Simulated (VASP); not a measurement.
Write the native input for VASP 6.6.1 that does the following.

```yaml
Task: single point
Functional: PBEsol
Potentials_or_basis: VASP PAW PBE potentials, release 64 (Ge_d)
Cutoff: 520 eV
k_mesh: 8 × 8 × 2
Occupations: fermi-dirac, width 0.05 eV
Spin: no spin polarisation
Dipole_correction: no
Further_INCAR_settings: ALGO = Normal; EDIFF = 1e-06; NBANDS = 66
```

The structure of Ge lies in POSCAR:

```
Ge
1.0
    4.0296273552      0.0000000000      0.0000000000
   -2.0148136776      3.4897596574      0.0000000000
    0.0000000000      0.0000000000     13.2438399083
Ge
8
Direct
    0.3333333333      0.6666666667      0.1559415700
    0.6666666667      0.3333333333      0.8440584300
    0.6666666667      0.3333333333      0.6559415700
    0.3333333333      0.6666666667      0.3440584300
    0.0000000000      0.0000000000      0.0931488400
    0.0000000000      0.0000000000      0.9068511600
    0.0000000000      0.0000000000      0.5931488400
    0.0000000000      0.0000000000      0.4068511600
```

This isn't the form of Ge at room conditions, which is diamond.

These files were run (other wordings do the same):

INCAR

```
SYSTEM = Ge
PREC     = Accurate       ! precision mode
ENCUT    = 520            ! plane-wave cutoff, eV
EDIFF    = 1E-6           ! SCF threshold, eV
ISMEAR   = -1             ! smearing method
SIGMA    = 0.05           ! smearing width, eV
LREAL    = .False.        ! projectors in reciprocal space
LASPH    = .True.         ! aspherical terms in the spheres
NELM     = 80             ! most SCF steps
ALGO     = Normal         ! electronic algorithm
ISIF     = 2              ! what is computed and relaxed
LWAVE    = .False.        ! write WAVECAR
LCHARG   = .False.        ! write CHGCAR
GGA      = PS             ! functional
NBANDS   = 66             ! bands
```

KPOINTS

```
regular mesh
0
Gamma
  8 8 2
  0 0 0
```

Potentials or basis: VASP PAW PBE potentials, release 64 (Ge_d).

Command:

```sh
$ cat potpaw_PBE.64/Ge_d/POTCAR > POTCAR
$ mpirun -np 1 vasp_std > vasp.out
```

Results of the run:

```json
{
 "Pressure": "-1.4 GPa",
 "Largest force": "0.011 eV/Å",
 "Band gap on the k mesh": "0.08 eV"
}
```

Caveat: the PAW data sets were made with another functional, which shifts forces and pressure a little.

It took 6.1 min on 1 thread of Intel(R) Xeon(R) Platinum 8259CL CPU @ 2.50GHz (Skylake/Cascade Lake), on a shared host, peak memory 0.37 GiB.
